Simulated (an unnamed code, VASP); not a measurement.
**NbSn in VASP and in the unnamed code**

```
Nb Sn
1.0
     3.97159    0.00000    0.00000
    -1.98580    3.43950    0.00000
     0.00000    0.00000    5.44872
Nb Sn
2 2
Direct
  0.00000 0.00000 0.00000
  0.00000 0.00000 0.50000
  0.33333 0.66667 0.25000
  0.66667 0.33333 0.75000
```

Change from the starting cell: volume scaled by 0.94.

Alike in both runs: task single point; functional PBE; k mesh 8 × 8 × 5; occupations fermi-dirac, width 0.05 eV; no spin polarisation.

```csv
,VASP,unnamed code
version,VASP 6.6.1,unnamed code
potentials or method,"VASP PAW PBE potentials, release 64 (Nb_sv, Sn_d), cutoff 590 eV","all-electron LAPW, scalar-relativistic"
```

```csv
,VASP,unnamed code,unnamed code less VASP
gap on the k mesh at the Fermi level (eV),none,none,-
pressure (GPa),41.5,41.6,+0.08
"traceless stress, the component that is largest in VASP (GPa)",10.47,10.53,+0.056
```

A gap of «none» marks a metal or a gap that the smearing closes. Both programs put the cell under a high pressure, so it lies far from rest at this level. The unnamed code ran all-electron here, and VASP with PAW potentials.

Time and hardware:

- unnamed code: 17 s of wall time on 2 threads of an Arm Neoverse V2, started by `dft run input.yaml --threads 2 --pin off --max-ram 6144MiB --backend cpu --events-out ev --progress --plain --runs-dir out`.

Each run was timed once on a shared host, so it is rough. A time includes anything else that the run computed. The unnamed code was a development build. These times show the scale of the cost.
